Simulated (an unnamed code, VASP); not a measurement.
# CdI2: VASP beside the unnamed code

The input INCAR:

```
  ALGO = Normal
  EDIFF = 1E-6
  ENCUT = 500
  GGA = PS
  GGA_COMPAT = False
  ISIF = 2
  ISMEAR = 0
  LASPH = True
  LCHARG = True
  LELF = True
  LREAL = False
  LVHAR = True
  LWAVE = False
  NBANDS = 35
  NELM = 120
  PREC = Accurate
  SIGMA = 0.05
```

Contents of KPOINTS:

```
k-points
0
Gamma
  7 7 2
```

The input POSCAR:

```
CdI2
1.0
   -4.2214347067      0.0000000000      0.0000000000
   -2.1107173534     -3.6558696964      0.0000000000
    0.0000000000      0.0000000000     15.4477823597
Cd I
2 4
Direct
    0.0000000000      1.0000000000      0.2257246709
    0.0000000000      1.0000000000      0.6771740128
    0.3333333333      0.3333333333      0.7874548467
    0.3333333333      0.3333333333      0.3360055048
    0.6666666667      0.6666666667      0.1154438371
    0.6666666667      0.6666666667      0.5668931790
```

Input for the unnamed code:

```yaml
crystal:
  lattice:
    - [-4.2214347067, 0.0, 0.0]
    - [-2.1107173534, -3.6558696964, 0.0]
    - [0.0, 0.0, 15.4477823597]
  atoms:
    - { symbol: Cd, position: [0.0, 1.0, 0.2257246709] }
    - { symbol: Cd, position: [0.0, 1.0, 0.6771740128] }
    - { symbol: I, position: [0.3333333333, 0.3333333333, 0.7874548467] }
    - { symbol: I, position: [0.3333333333, 0.3333333333, 0.3360055048] }
    - { symbol: I, position: [0.6666666667, 0.6666666667, 0.1154438371] }
    - { symbol: I, position: [0.6666666667, 0.6666666667, 0.566893179] }
basis:
  ecutwfc: 420
kpoints:
  mp_grid: { grid: [7, 7, 2] }
hamiltonian:
  xc: pbesol
scf:
  occupations: { method: gaussian, width: 0.05 }
output:
  forces: true
  stress: true
  eigenvalues: true
```

Alike in both runs: task single point; functional PBEsol; k mesh 7 × 7 × 2; occupations gaussian, width 0.05 eV; no spin polarisation.

```csv
,VASP,unnamed code
version,VASP 6.6.1,unnamed code
potentials or method,"VASP PAW PBE potentials, release 64 (Cd, I)","scalar-relativistic, plane waves, PAW"
plane-wave cutoff (eV),500,420
valence electrons in the cell,52,108
```

The unnamed code gave:

```
gap on the k mesh at the Fermi level (eV) : 2.43
least direct gap on the mesh (eV)         : 2.58
pressure (GPa)                            : 0.0
rms of the force components (eV/Å)        : 0.002
```

Question: Which values does VASP return?

Answer: gap on the k mesh at the Fermi level (eV): 2.43; least direct gap on the mesh (eV): 2.57; pressure (GPa): 0.1; rms of the force components (eV/Å): 0.012.

VASP's potentials were made for PBE, not for PBEsol. Atom by atom the forces differ by 0.012 eV/Å (rms over components). The functional is the same, so the differences come from potentials, cutoffs and numerics. VASP's potentials hold 52 valence electrons a cell and the unnamed code's 108, so a difference there can come from the potentials and not from the codes.

Spin-orbit coupling is off throughout.

How long it took:

|  | VASP | unnamed code |
| --- | --- | --- |
| wall time | not given | 5.3 s |
| run on | 1 core | 2 threads |
| processor | Intel Xeon 8259CL | Intel Xeon at 2.8 GHz (Skylake/Cascade Lake) |
| launch command | `mpirun -np 1 vasp_std > vasp.out` | `dft run input.yaml --threads 2 --pin off --max-ram 5120MiB --backend cpu --events-out ev --progress --plain --runs-dir out` |

Each run was timed once on a shared host, so it is rough. A run may also have computed things that aren't shown. The unnamed code was a development build. These times show the scale of the cost.
